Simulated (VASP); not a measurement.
# Al32H (a cell with a defect): single point with LDA

System: Al32H (a cell with a defect).

```
CELL_PARAMETERS angstrom
8.10000 0.00000 0.00000
0.00000 8.10000 0.00000
0.00000 0.00000 8.10000
ATOMIC_POSITIONS crystal
Al 0.49727 0.00069 0.99823
Al 0.74906 0.24506 0.99726
Al 0.74808 0.99869 0.25117
Al 0.99905 0.99874 0.00022
Al 0.24935 0.24904 0.99956
Al 0.49982 0.49952 0.99928
Al 0.74810 0.74780 0.00025
Al 0.24539 0.00169 0.25017
Al 0.49896 0.25043 0.24991
Al 0.75888 0.48403 0.24029
Al 0.49984 0.99967 0.49941
Al 0.74931 0.25048 0.50022
Al 0.74907 0.00177 0.75391
Al 0.00100 0.49697 0.99822
Al 0.24536 0.74876 0.99728
Al 0.00201 0.24508 0.25016
Al 0.25073 0.49867 0.24991
Al 0.48436 0.75857 0.24031
Al 0.00100 0.00071 0.50193
Al 0.24856 0.24827 0.50059
Al 0.49578 0.49548 0.50343
Al 0.75897 0.75869 0.51514
Al 0.24935 0.99935 0.74988
Al 0.49865 0.24827 0.75067
Al 0.74930 0.49868 0.74851
Al 0.99898 0.74777 0.25117
Al 0.99997 0.49954 0.49941
Al 0.25078 0.74902 0.50023
Al 0.99965 0.24905 0.74987
Al 0.24857 0.49835 0.75066
Al 0.49897 0.74901 0.74852
Al 0.00208 0.74877 0.75391
H 0.65399 0.65366 0.34553
```

```
Program                : VASP 6.6.1
Task                   : single point
Functional             : LDA
Potentials or basis    : VASP PAW LDA potentials, release 64 (Al, H)
Cutoff                 : 520 eV
k mesh                 : 3 × 3 × 3
Occupations            : gaussian, width 0.15 eV
Spin                   : no spin polarisation
Dipole correction      : no
Further INCAR settings : LREAL = Auto; ALGO = Normal; EDIFF = 1e-07; NBANDS = 70
```

* Pressure: -2.8 GPa
* Largest force: 0.299 eV/Å
* Band gap on the k mesh: zero (an odd number of electrons rules out a gap without spin polarisation)

Forces on the atoms (eV/Å):
```
Al   0.004  0.011 -0.012
Al   0.004  0.001 -0.005
Al   0.003 -0.005 -0.002
Al   0.004  0.004 -0.002
Al   0.004  0.005  0.000
Al   0.004  0.004  0.000
Al   0.002  0.002  0.004
Al   0.002  0.004 -0.005
Al   0.011  0.004 -0.001
Al   0.024  0.009 -0.023
Al   0.004  0.002 -0.001
Al   0.004  0.003 -0.008
Al   0.004  0.003 -0.004
Al   0.010  0.004 -0.012
Al   0.002  0.004 -0.005
Al   0.005  0.000 -0.005
Al   0.004  0.010 -0.001
Al   0.010  0.022 -0.023
Al   0.011  0.011 -0.005
Al   0.004  0.004 -0.005
Al   0.005  0.005 -0.008
Al   0.021  0.021 -0.014
Al   0.005  0.003 -0.003
Al   0.005  0.005 -0.004
Al   0.001  0.009 -0.003
Al  -0.005  0.003 -0.002
Al   0.001  0.005 -0.001
Al   0.003  0.003 -0.008
Al   0.002  0.006 -0.003
Al   0.005  0.006 -0.003
Al   0.009  0.002 -0.003
Al   0.003  0.004 -0.003
H   -0.173 -0.174  0.171
```

Stress tensor (GPa, compression positive):
```
-2.75 -0.16  0.17
-0.16 -2.75  0.17
 0.17  0.17 -2.75
```

Levels at points of the mesh, in eV from the Fermi level:
```csv
k point,band 46,band 47,band 48,band 49,band 50,band 51
"(0.00, 0.00, 0.00)",0.24,0.24,0.24,0.28,0.34,0.34
```

It took 13 min on 1 thread of Intel(R) Xeon(R) Platinum 8259CL CPU @ 2.50GHz (Skylake/Cascade Lake), on a shared host, peak memory 0.57 GiB.
